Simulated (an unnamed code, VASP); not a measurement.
# Two plane-wave programs on Zr2S3

File INCAR:

```
SYSTEM = Zr2S3
  PREC = Accurate
  ENCUT = 600
  EDIFF = 1E-6
  ISMEAR = 0
  SIGMA = 0.1
  LREAL = .False.
  LASPH = .True.
  NELM = 100
  ALGO = Normal
  ISIF = 3
  LWAVE = .False.
  LCHARG = .False.
  GGA = PE
  IBRION = 2
  NSW = 90
  EDIFFG = -0.04
```

KPOINTS

```
regular mesh
0
Gamma
  4 4 4
  0 0 0
```

The input POSCAR:

```
Zr2S3
1.0
    3.3094140911     -4.4889220549      0.0000000000
    3.3094140911      4.4889220549      0.0000000000
    0.0000000000      0.0000000000      6.7673420449
Zr S
4 6
Direct
    0.4268000000      0.5732000000      0.8371000000
    0.5732000000      0.4268000000      0.3371000000
    0.8943000000      0.1057000000      0.1145000000
    0.1057000000      0.8943000000      0.6145000000
    0.3873000000      0.0663000000      0.0000000000
    0.6127000000      0.9337000000      0.5000000000
    0.9337000000      0.6127000000      0.0000000000
    0.0663000000      0.3873000000      0.5000000000
    0.2059000000      0.7941000000      0.1577000000
    0.7941000000      0.2059000000      0.6577000000
```

Input for the unnamed code:

```yaml
crystal:
  lattice:
    - [3.3094140911, -4.4889220549, 0.0]
    - [3.3094140911, 4.4889220549, 0.0]
    - [0.0, 0.0, 6.7673420449]
  atoms:
    - { symbol: Zr, position: [0.4268, 0.5732, 0.8371] }
    - { symbol: Zr, position: [0.5732, 0.4268, 0.3371] }
    - { symbol: Zr, position: [0.8943, 0.1057, 0.1145] }
    - { symbol: Zr, position: [0.1057, 0.8943, 0.6145] }
    - { symbol: S, position: [0.3873, 0.0663, 0.0] }
    - { symbol: S, position: [0.6127, 0.9337, 0.5] }
    - { symbol: S, position: [0.9337, 0.6127, 0.0] }
    - { symbol: S, position: [0.0663, 0.3873, 0.5] }
    - { symbol: S, position: [0.2059, 0.7941, 0.1577] }
    - { symbol: S, position: [0.7941, 0.2059, 0.6577] }
basis:
  ecutwfc: 420
kpoints:
  mp_grid: { grid: [4, 4, 4] }
hamiltonian:
  xc: pbe
scf:
  occupations: { method: gaussian, width: 0.1 }
  lower_state_search: "off"
output:
  forces: true
  stress: true
  eigenvalues: true
relax:
  adjacent_minimum: "off"
  f_tol: 0.04
  max_steps: 70
  cell: { stress_tol: 0.4 }
```

Alike in both runs: task relaxation of cell and atoms; functional PBE; k mesh 4 × 4 × 4; occupations gaussian, width 0.1 eV; no spin polarisation.

|  | VASP | unnamed code |
| --- | --- | --- |
| version | VASP 6.6.1 | unnamed code |
| potentials or method | VASP PAW PBE potentials, release 64 (Zr_sv, S), cutoff 600 eV | scalar-relativistic, plane waves, PAW |
| valence electrons in the cell | 84 | 84 |

VASP gave:

| Item | Value |
| --- | --- |
| gap on the k mesh at the Fermi level, each at its own relaxed structure (eV) | none |
| relaxed volume (Å³/atom) | 22.77 |
| relaxed length of the cell vector where the two differ most in proportion (Å) | 5.205 |

Task: Estimate the unnamed code's values.

Result: gap on the k mesh at the Fermi level, each at its own relaxed structure (eV): none; relaxed volume (Å³/atom): 27.20; relaxed length of the cell vector where the two differ most in proportion (Å): 7.414.

A gap of «none» marks a metal or a gap that the smearing closes. One of these differences is far larger than is usual between the two programs; its cause wasn't traced.

Cost of the runs:

|  | unnamed code | VASP |
| --- | --- | --- |
| wall time | 20 min | not given |
| run on | 1 thread | 1 core |
| processor | not recorded | Intel Xeon 6975P-C (Granite Rapids) |
| launch command | `dft run input.yaml --threads 1 --pin off --max-ram 2560MiB --backend cpu --events-out ev --progress --plain --runs-dir out` | `mpirun -np 1 vasp_std > vasp.out` |

Each time is that of a single run on a shared host, so it is rough. The unnamed code's time covers its whole relaxation, of 27 steps. The unnamed code was a development build.
